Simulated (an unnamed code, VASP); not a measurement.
# K: VASP beside the unnamed code

```
K
1.0
     0.00000    5.00984    5.00984
     5.00984    0.00000    5.00984
     5.00984    5.00984    0.00000
K
2
Cartesian
  1.2525 1.2525 1.2525
  8.7672 8.7672 8.7672
```

Alike in both runs: task single point; functional BLYP; k mesh 6 × 6 × 6; occupations fermi-dirac, width 0.1 eV; no spin polarisation.

|  | VASP | unnamed code |
| --- | --- | --- |
| version | VASP 6.6.1 | unnamed code |
| potentials or method | VASP PAW PBE potentials, release 64 (K_sv) | plane waves (420 eV) with PAW, scalar-relativistic |
| plane-wave cutoff (eV) | 520 | 420 |
| valence electrons in the cell | 18 | 18 |

|  | VASP | unnamed code | unnamed code less VASP |
| --- | --- | --- | --- |
| pressure (GPa) | 0.1 | 0.1 | +0.01 |

VASP's potentials were made for PBE, not for BLYP.
